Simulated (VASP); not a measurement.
# MgSe (Fm-3m) in VASP: further runs

Aim: see how the results for MgSe move with the level of theory and the settings. Levels: PBE, PBE+D3(BJ). Tasks: single point.

Program: VASP 6.6.1. These are calculated values, not measurements. Logs are shortened: lines on timing, memory, paths and dates and some standing lists are left out, and cuts for length are marked.

## 1. The cell of the first run

Symmetry: Fm-3m, No. 225, cubic system. The conventional cell has a = 5.451 Å, b = 5.451 Å, c = 5.451 Å, α = 90.00°, β = 90.00°, γ = 90.00°. Within 3.6 Å of Se (site symmetry m-3m) lie 6 Mg at 2.73 Å. Within 3.6 Å of Mg (site symmetry m-3m) lie 6 Se at 2.73 Å.

## 2. Single point, PBE

Contents of INCAR:

```
ALGO = Normal ; EDIFF = 1E-6
ENCUT = 600 ; GGA = PE
GGA_COMPAT = F ; ISIF = 2
ISMEAR = 0 ; LASPH = T
LCHARG = F ; LREAL = F
LWAVE = F ; NBANDS = 11
NELM = 120 ; PREC = Accurate
SIGMA = 0.025
```

Contents of KPOINTS:

```
k-points
0
Gamma
  8 8 8
```

Contents of POSCAR:

```
MgSe
1.0
    0.0000000000      2.7255000000      2.7255000000
    2.7255000000      0.0000000000      2.7255000000
    2.7255000000      2.7255000000      0.0000000000
Se Mg
1 1
Direct
    0.5000000000      0.5000000000      0.5000000000
    0.0000000000      0.0000000000      0.0000000000
```

Potentials or basis: VASP PAW PBE potentials, release 64 (Se, Mg).

Launch:

```sh
$ cat potpaw_PBE.64/Se/POTCAR potpaw_PBE.64/Mg/POTCAR > POTCAR
$ mpirun -np 1 vasp_std > vasp.out
```

OUTCAR:

```text
EDIFF = 1E-6
   ENCUT = 600
   GGA = PE
   ISIF = 2
   ISMEAR = 0
   LASPH = T
   LREAL = F
   NELM = 120
   PREC = Accurate

 ion  position               nearest neighbor table
   1  0.500  0.500  0.500-   2 2.73   2 2.73   2 2.73   2 2.73   2 2.73   2 2.73
   2  0.000  0.000  0.000-   1 2.73   1 2.73   1 2.73   1 2.73   1 2.73   1 2.73

  LATTYP: Found a face centered cubic cell.
 ALAT       =     5.4510000000

  Lattice vectors:

 A1 = (   0.0000000000,   2.7255000000,   2.7255000000)
 A2 = (   2.7255000000,   0.0000000000,   2.7255000000)
 A3 = (   2.7255000000,   2.7255000000,   0.0000000000)

Analysis of symmetry for initial positions (statically):
[... 33 lines left out ...]
                                     Primitive cell

  volume of cell :      40.4919

  direct lattice vectors                    reciprocal lattice vectors
     0.000000000  2.725500000  2.725500000    -0.183452578  0.183452578  0.183452578
     2.725500000  0.000000000  2.725500000     0.183452578 -0.183452578  0.183452578
     2.725500000  2.725500000  0.000000000     0.183452578  0.183452578 -0.183452578

  length of vectors
     3.854439064  3.854439064  3.854439064     0.317749185  0.317749185  0.317749185

  position of ions in fractional coordinates (direct lattice)
     0.500000000  0.500000000  0.500000000
     0.000000000  0.000000000  0.000000000

  ion indices of the primitive-cell ions
   primitive index   ion index
                 1           1
                 2           2

----------------------------------------------------------------------------------------

 KPOINTS: k-points

Automatic generation of k-mesh.
 Grid dimensions read from file:
 generate k-points for:    8    8    8

 Generating k-lattice:

  Cartesian coordinates                     Fractional coordinates (reciprocal lattice)
    -0.022931572  0.022931572  0.022931572     0.125000000  0.000000000  0.000000000
     0.022931572 -0.022931572  0.022931572     0.000000000  0.125000000  0.000000000
     0.022931572  0.022931572 -0.022931572     0.000000000  0.000000000  0.125000000

  Length of vectors
     0.039718648  0.039718648  0.039718648

  Shift w.r.t. Gamma in fractional coordinates (k-lattice)
     0.000000000  0.000000000  0.000000000

 Subroutine IBZKPT returns following result:
 ===========================================

 Found     29 irreducible k-points:

 Following reciprocal coordinates:
            Coordinates               Weight
  0.000000  0.000000  0.000000      1.000000
  0.125000  0.000000  0.000000      8.000000
  0.250000  0.000000  0.000000      8.000000
  0.375000  0.000000  0.000000      8.000000
  0.500000  0.000000  0.000000      4.000000
  0.125000  0.125000  0.000000      6.000000
[... 16 lines left out ...]
  0.500000  0.250000  0.125000     48.000000
 -0.375000  0.250000  0.125000     24.000000
 [... further k-points ...]
   k-points           NKPTS =     29   k-points in BZ     NKDIM =     29   number of bands    NBANDS=     11
   number of dos      NEDOS =    301   number of ions     NIONS =      2
   total plane-waves  NPLWV =  32768
   dimension x,y,z NGX =    32 NGY =   32 NGZ =   32
   dimension x,y,z NGXF=    64 NGYF=   64 NGZF=   64
   ions per type =               1   1
   NGX,Y,Z   is equivalent  to a cutoff of  13.80, 13.80, 13.80 a.u.
   NGXF,Y,Z  is equivalent  to a cutoff of  27.60, 27.60, 27.60 a.u.
 SYSTEM =  unknown system
   PREC   = accura    normal or accurate (medium, high low for compatibility)
   ISTART =      0    job   : 0-new  1-cont  2-samecut
   ICHARG =      2    charge: 1-file 2-atom 10-const
   ISPIN  =      1    spin polarized calculation?
   LNONCOLLINEAR =      F non collinear calculations
   LSORBIT =      F    spin-orbit coupling
   LASPH  =      T    aspherical Exc in radial PAW
   ENCUT  =  600.0 eV  44.10 Ry    6.64 a.u.   7.70  7.70  7.70*2*pi/ulx,y,z
   NELM   =    120;   NELMIN=  2; NELMDL= -5     # of ELM steps
   EDIFF  = 0.1E-05   stopping-criterion for ELM
   LREAL  =      F    real-space projection
   EDIFFG = 0.1E-04   stopping-criterion for IOM
   NSW    =      0    number of steps for IOM
   IBRION =     -1    ionic relax: 0-MD 1-quasi-New 2-CG
   NFREE  =      0    steps in history (QN), initial steepest desc. (CG)
   ISIF   =      2    stress and relaxation
   ISYM   =      2    0-nonsym 1-usesym 2-fastsym
   POTIM  = 0.5000    time-step for ionic-motion
   TEBEG  =    0.0;   TEEND  =   0.0 temperature during run
   PSTRESS=    0.0 pullay stress
   NELECT =       8.0000    total number of electrons
   NUPDOWN=      -1.0000    fix difference up-down
   EMIN   =  10.00;   EMAX   =-10.00  energy-range for DOS
   EFERMI =   0.00;   METHOD = LEGACY
   ISMEAR =     0;   SIGMA  =   0.03  broadening in eV -4-tet -1-fermi 0-gaus
   EFERMI_NEDOS =   21; number of points for ismear=-14 and -15
   IALGO  =     38    algorithm
   IMIX   =      4    mixing-type and parameters
     AMIX     =   0.40;   BMIX     =  1.00
     AMIX_MAG =   1.60;   BMIX_MAG =  1.00
  volume/ion in A,a.u.               =      20.25       136.63
  Fermi-wavevector in a.u.,A,eV,Ry     =   0.953488  1.801831 12.369596  0.909140
  Thomas-Fermi vector in A             =   2.082148
   LORBIT       =      0    0 simple, 1 ext, 2 COOP (PROOUT), +10 PAW based schemes
   GGA     = PE    functional components
   LHFCALC =     F    Hartree Fock is set to
   AEXX    =    0.0000 exact exchange contribution
   IVDW    =     0    specifies the selected vdW correction
   LEPSILON=     F    determine dielectric tensor
   LRPA    =     F    only Hartree local field effects (RPA)
 non-spin polarized calculation
 Gauss-broadening in eV      SIGMA  =   0.03
  energy-cutoff  :      600.00
  volume of cell :       40.49
 maximum number of plane-waves:      1365
   NGX = 15   NGY = 15   NGZ = 15

 number of electron       8.0000000 magnetization

 Free energy of the ion-electron system (eV)
  ---------------------------------------------------
  ext. energy  EPLUGINS =         0.00000000
  ---------------------------------------------------
  free energy    TOTEN  =        -7.48352019 eV

  energy without entropy =       -7.48352019  energy(sigma->0) =       -7.48352019

 E-fermi :   3.4115     XC(G=0):  -9.4896

 val. band max:        3.2283643626   @ k =   0.0000   0.0000   0.0000
 cond. band min:       5.0303356968   @ k =   0.5000   0.5000   0.0000
 fundamental gap:      1.8019713342
 Fermi energy:         3.4114721310

 k-point     1 :       0.0000    0.0000    0.0000
  band No.  band energies     occupation
      1      -9.7159      2.00000
      2       3.2284      2.00000
      3       3.2284      2.00000
      4       3.2284      2.00000
      5       5.8256      0.00000
      6      10.6399      0.00000
      7      10.6399      0.00000
      8      10.6399      0.00000
      9      13.1982      0.00000
     10      13.1982      0.00000
     11      14.2068      0.00000

 k-point     2 :       0.1250    0.0000    0.0000
  band No.  band energies     occupation
      1      -9.5830      2.00000
      2       2.0094      2.00000
      3       3.1273      2.00000
      4       3.1273      2.00000
      5       6.7908      0.00000
      6      10.3280      0.00000
      7      10.8651      0.00000
      8      10.8651      0.00000
      9      12.1943      0.00000
     10      12.1943      0.00000
     11      14.0055      0.00000

 k-point     3 :       0.2500    0.0000    0.0000
  band No.  band energies     occupation
      1      -9.2267      2.00000
      2       0.2124      2.00000
      3       2.9087      2.00000
      4       2.9087      2.00000
      5       7.3524      0.00000
      6      10.2991      0.00000
      7      10.2991      0.00000
      8      10.9991      0.00000
      9      12.8098      0.00000
     10      12.8098      0.00000
     11      13.2337      0.00000

 k-point     4 :       0.3750    0.0000    0.0000
  band No.  band energies     occupation
      1      -8.8007      2.00000
      2      -1.1816      2.00000
      3       2.7178      2.00000
      4       2.7178      2.00000
      5       7.1678      0.00000
      6       9.5819      0.00000
      7       9.5819      0.00000
      8      11.9311      0.00000
      9      13.5483      0.00000
     10      14.7406      0.00000
     11      14.7406      0.00000

 k-point     5 :       0.5000    0.0000    0.0000
  band No.  band energies     occupation
      1      -8.5942      2.00000
      2      -1.7233      2.00000
      3       2.6453      2.00000
      4       2.6453      2.00000
      5       7.0552      0.00000
      6       9.3267      0.00000
      7       9.3267      0.00000
      8      11.8563      0.00000
      9      14.6745      0.00000
     10      17.1170      0.00000
     11      17.1170      0.00000
[... 211 lines left out ...]
 k-point    21 :       0.5000    0.5000    0.0000
  band No.  band energies     occupation
      1      -8.2717      2.00000
      2      -1.0384      2.00000
      3       1.4412      2.00000
      4       1.4412      2.00000
      5       5.0303      0.00000
      6       7.1881      0.00000
      7      14.9789      0.00000
      8      15.4136      0.00000
      9      15.4136      0.00000
     10      15.8554      0.00000
     11      19.1311      0.00000

 k-point    22 :       0.3750    0.2500    0.1250
  band No.  band energies     occupation
      1      -8.9496      2.00000
      2      -0.0417      2.00000
      3       1.6873      2.00000
      4       2.5257      2.00000
      5       8.0958      0.00000
      6       9.2606      0.00000
      7       9.5237      0.00000
      8      11.6546      0.00000
      9      12.7636      0.00000
     10      15.6928      0.00000
     11      16.1581      0.00000

 k-point    23 :       0.5000    0.2500    0.1250
  band No.  band energies     occupation
      1      -8.5921      2.00000
      2      -0.8411      2.00000
      3       1.1420      2.00000
      4       2.1885      2.00000
      5       7.9925      0.00000
      6       8.9400      0.00000
      7      10.4632      0.00000
      8      11.5477      0.00000
      9      14.1286      0.00000
     10      15.9212      0.00000
     11      16.6839      0.00000

 k-point    24 :      -0.3750    0.2500    0.1250
  band No.  band energies     occupation
      1      -8.4246      2.00000
      2      -1.2045      2.00000
      3       0.9997      2.00000
      4       2.0121      2.00000
      5       7.9700      0.00000
      6       8.6508      0.00000
      7      10.9890      0.00000
      8      12.3046      0.00000
      9      14.2992      0.00000
     10      14.9814      0.00000
     11      17.3399      0.00000

 [... further k-points ...]
[... 5 lines left out ...]
  --------------------------------------------------------------------------------------
  -------------------------------------------------------------------------------------
  Total        0.4820473      0.4820473      0.4820473      0.0000000      0.0000000     -0.0000000
  in kB       19.0735561     19.0735561     19.0735561      0.0000000      0.0000000     -0.0000000
  external PRESSURE =      19.0735561 kB  Pullay stress =       0.0000000 kB

 VOLUME and BASIS-vectors are now :
 -----------------------------------------------------------------------------
  energy-cutoff  :      600.00
  volume of cell :       40.49
      direct lattice vectors                 reciprocal lattice vectors
     0.000000000  2.725500000  2.725500000    -0.183452578  0.183452578  0.183452578
     2.725500000  0.000000000  2.725500000     0.183452578 -0.183452578  0.183452578
     2.725500000  2.725500000  0.000000000     0.183452578  0.183452578 -0.183452578

 POSITION                                       TOTAL-FORCE (eV/Angst)
 -----------------------------------------------------------------------------------
      2.72550      2.72550      2.72550         0.000000     -0.000000     -0.000000
      0.00000      0.00000      0.00000        -0.000000      0.000000      0.000000
 -----------------------------------------------------------------------------------
    total drift:                               -0.000000     -0.000000      0.000000

  FREE ENERGIE OF THE ION-ELECTRON SYSTEM (eV)
  ---------------------------------------------------
  free  energy   TOTEN  =        -7.4835201926 eV

  energy  without entropy=       -7.4835201926  energy(sigma->0) =       -7.48352019
```

It took 12 s on 1 thread of Intel Xeon Platinum 8488C (Sapphire Rapids), shared host; peak memory 0.17 GiB.

Results:

- Free energy: -7.4835 eV
- Pressure: 1.9 GPa
- Band gap on the k mesh: 1.80 eV, indirect (least direct gap 2.60 eV)

Levels at points of the mesh, in eV from the valence-band top:
```csv
k point,band 1,band 2,band 3,band 4,band 5,band 6,band 7,band 8,band 9
"(0.00, 0.00, 0.00)",-12.94,0.00,0.00,0.00,2.60,7.41,7.41,7.41,9.97
"(0.50, 0.00, 0.00)",-11.82,-4.95,-0.58,-0.58,3.83,6.10,6.10,8.63,11.45
"(0.50, 0.50, 0.00)",-11.50,-4.27,-1.79,-1.79,1.80,3.96,11.75,12.19,12.19
```

## 3. Single point, PBE

Contents of INCAR:

```
SYSTEM = MgSe
ALGO     = Normal         ! electronic algorithm
EDIFF    = 1E-6           ! SCF threshold, eV
ENCUT    = 600            ! plane-wave cutoff, eV
GGA      = PE             ! functional
GGA_COMPAT= .FALSE.      
ISIF     = 2              ! what is computed and relaxed
ISMEAR   = 0              ! smearing method
LASPH    = .TRUE.         ! aspherical terms in the spheres
LCHARG   = .FALSE.        ! write CHGCAR
LREAL    = .FALSE.        ! projectors in reciprocal space
LWAVE    = .FALSE.        ! write WAVECAR
NBANDS   = 11             ! bands
NELM     = 120            ! most SCF steps
PREC     = Accurate       ! precision mode
SIGMA    = 0.026000000000000002 ! smearing width, eV
```

Contents of KPOINTS:

```
k-points
0
G
  8 8 8
  0 0 0
```

POSCAR is that of step 2.

Potentials or basis: VASP PAW PBE potentials, release 64 (Se, Mg).

Launch:

```sh
$ cat potpaw_PBE.64/Se/POTCAR potpaw_PBE.64/Mg/POTCAR > POTCAR
$ mpirun -np 1 vasp_std > vasp.out
```

It took 11 s on 1 thread of Intel Xeon Platinum 8488C (Sapphire Rapids), shared host; peak memory 0.17 GiB.

It converged, with:

```yaml
Free_energy: -7.4835 eV
Pressure: 1.9 GPa
Band_gap_on_the_k_mesh: 1.80 eV, indirect (least direct gap 2.60 eV)
```

Levels at points of the mesh, in eV from the valence-band top:
```tsv
k point	band 1	band 2	band 3	band 4	band 5	band 6	band 7	band 8	band 9
(0.00, 0.00, 0.00)	-12.94	0.00	0.00	0.00	2.60	7.41	7.41	7.41	9.97
(0.50, 0.00, 0.00)	-11.82	-4.95	-0.58	-0.58	3.83	6.10	6.10	8.63	11.45
(0.50, 0.50, 0.00)	-11.50	-4.27	-1.79	-1.79	1.80	3.96	11.75	12.19	12.19
```

A k mesh can miss the band edges.

## 4. Single point, PBE

Contents of INCAR:

```
  PREC = Accurate
  ENCUT = 600
  EDIFF = 1E-6
  ISMEAR = 0
  SIGMA = 0.027000000000000003
  LREAL = F
  LASPH = T
  NELM = 120
  ALGO = Normal
  ISIF = 2
  LWAVE = F
  LCHARG = F
  GGA = PE
  NBANDS = 11
  GGA_COMPAT = F
```

Contents of KPOINTS:

```
regular mesh
0
Gamma
  8 8 8
```

POSCAR is that of step 3.

Launch:

```sh
$ cat potpaw_PBE.64/Se/POTCAR potpaw_PBE.64/Mg/POTCAR > POTCAR
$ mpirun -np 1 vasp_std > vasp.out
```

Wall time 11 s (1 thread of Intel Xeon Platinum 8488C (Sapphire Rapids), shared host); peak memory 0.17 GiB.

Results (log left out):

- Free energy: -7.4835 eV
- Pressure: 1.9 GPa
- Band gap on the k mesh: 1.80 eV, indirect (least direct gap 2.60 eV)

Levels at points of the mesh, in eV from the valence-band top:
```
           k point  band 1  band 2  band 3  band 4  band 5  band 6  band 7  band 8
(0.00, 0.00, 0.00)  -12.94    0.00    0.00    0.00    2.60    7.41    7.41    7.41
(0.50, 0.00, 0.00)  -11.82   -4.95   -0.58   -0.58    3.83    6.10    6.10    8.63
(0.50, 0.50, 0.00)  -11.50   -4.27   -1.79   -1.79    1.80    3.96   11.75   12.19
```

A k mesh can miss the band edges. Expect the measured gap to be larger: semilocal functionals such as PBE lack the derivative discontinuity.

## 5. Single point, PBE

Contents of INCAR:

```
SYSTEM = MgSe
ALGO     = Normal         ! electronic algorithm
EDIFF    = 1E-6           ! SCF threshold, eV
ENCUT    = 600            ! plane-wave cutoff, eV
GGA      = PE             ! functional
GGA_COMPAT= .False.      
ISIF     = 2              ! what is computed and relaxed
ISMEAR   = 0              ! smearing method
LASPH    = .True.         ! aspherical terms in the spheres
LCHARG   = .True.         ! write CHGCAR
LELF     = .True.         ! ELF
LREAL    = .False.        ! projectors in reciprocal space
LVHAR    = .True.       
LWAVE    = .False.        ! write WAVECAR
NBANDS   = 11             ! bands
NELM     = 120            ! most SCF steps
PREC     = Accurate       ! precision mode
SIGMA    = 0.028000000000000004 ! smearing width, eV
```

Contents of KPOINTS:

```
k-points
0
Gamma
  8 8 8
  0 0 0
```

POSCAR is that of step 4.

Launch:

```sh
$ cat potpaw_PBE.64/Se/POTCAR potpaw_PBE.64/Mg/POTCAR > POTCAR
$ mpirun -np 1 vasp_std > vasp.out
```

Run time: 15 s. Hardware: 1 thread of Intel Xeon Platinum 8488C (Sapphire Rapids), shared host; peak memory 0.17 GiB.

The run converged. Its results:

```yaml
Free_energy: -7.4835 eV
Pressure: 1.9 GPa
Band_gap_on_the_k_mesh: 1.80 eV, indirect (least direct gap 2.60 eV)
```

Levels at points of the mesh, in eV from the valence-band top:
```
           k point  band 1  band 2  band 3  band 4  band 5  band 6  band 7  band 8  band 9
(0.00, 0.00, 0.00)  -12.94    0.00    0.00    0.00    2.60    7.41    7.41    7.41    9.97
(0.50, 0.00, 0.00)  -11.82   -4.95   -0.58   -0.58    3.83    6.10    6.10    8.63   11.45
(0.50, 0.50, 0.00)  -11.50   -4.27   -1.79   -1.79    1.80    3.96   11.75   12.19   12.19
```

A k mesh can miss the band edges.

## 6. Single point, PBE+D3(BJ)

This run uses another cell than the first one, of 19.95 Å³/atom, 0.985 times its volume.

Contents of INCAR:

```
ALGO = Normal ; EDIFF = 1E-6
ENCUT = 600 ; GGA = PE
GGA_COMPAT = F ; ISIF = 2
ISMEAR = -1 ; IVDW = 12
LASPH = T ; LCHARG = F
LREAL = F ; LWAVE = F
NBANDS = 11 ; NELM = 120
PREC = Accurate ; SIGMA = 0.05
```

Contents of KPOINTS:

```
k-points
0
Gamma
  8 8 8
```

Contents of POSCAR:

```
MgSe
1.0
    0.0000000000      2.7120627759      2.7120627759
    2.7120627759      0.0000000000      2.7120627759
    2.7120627759      2.7120627759      0.0000000000
Se Mg
1 1
Direct
    0.5000000000      0.5000000000      0.5000000000
    0.0000000000      0.0000000000      0.0000000000
```

Potentials or basis: VASP PAW PBE potentials, release 64 (Se, Mg).

Launch:

```sh
$ cat potpaw_PBE.64/Se/POTCAR potpaw_PBE.64/Mg/POTCAR > POTCAR
$ mpirun -np 1 vasp_std > vasp.out
```

Run time: 11 s. Hardware: 1 thread of Intel Xeon Platinum 8488C (Sapphire Rapids), shared host; peak memory 0.19 GiB.

Results (log left out):

* Free energy: -8.2323 eV
* Pressure: -0.1 GPa
* Band gap on the k mesh: 1.83 eV, indirect (least direct gap 2.70 eV)
* Dispersion energy per atom: -0.379 eV

Levels at points of the mesh, in eV from the valence-band top:
```csv
k point,band 1,band 2,band 3,band 4,band 5,band 6,band 7,band 8
"(0.00, 0.00, 0.00)",-13.03,0.00,0.00,0.00,2.70,7.41,7.41,7.41
"(0.50, 0.00, 0.00)",-11.87,-5.03,-0.60,-0.60,3.84,6.12,6.12,8.74
"(0.50, 0.50, 0.00)",-11.54,-4.35,-1.82,-1.82,1.83,3.92,11.90,12.32
```

A k mesh can miss the band edges.

## 7. The runs side by side

| level | cell | smearing | gap on the mesh (eV) | pressure (GPa) |
| --- | --- | --- | --- | --- |
| PBE | a = 3.854 Å, angles 60.0°, 2 atoms | gaussian 0.025 eV | 1.80 | 1.9 |
| PBE | a = 3.854 Å, angles 60.0°, 2 atoms | gaussian 0.026 eV | 1.80 | 1.9 |
| PBE | a = 3.854 Å, angles 60.0°, 2 atoms | gaussian 0.027 eV | 1.80 | 1.9 |
| PBE | a = 3.854 Å, angles 60.0°, 2 atoms | gaussian 0.028 eV | 1.80 | 1.9 |
| PBE+D3(BJ) | a = 3.835 Å, angles 60.0°, 2 atoms | fermi-dirac 0.05 eV | 1.83 | -0.1 |

Alike in all rows: task single point; potentials or basis VASP PAW PBE potentials, release 64 (Se, Mg); no spin polarisation; k mesh 8 × 8 × 8; cutoff (eV) 600.

On the cell as given the gap runs from 1.80 eV (PBE) to 1.80 eV (PBE).

Total energies depend on the potentials used, so only differences within one code and one set of settings carry meaning.
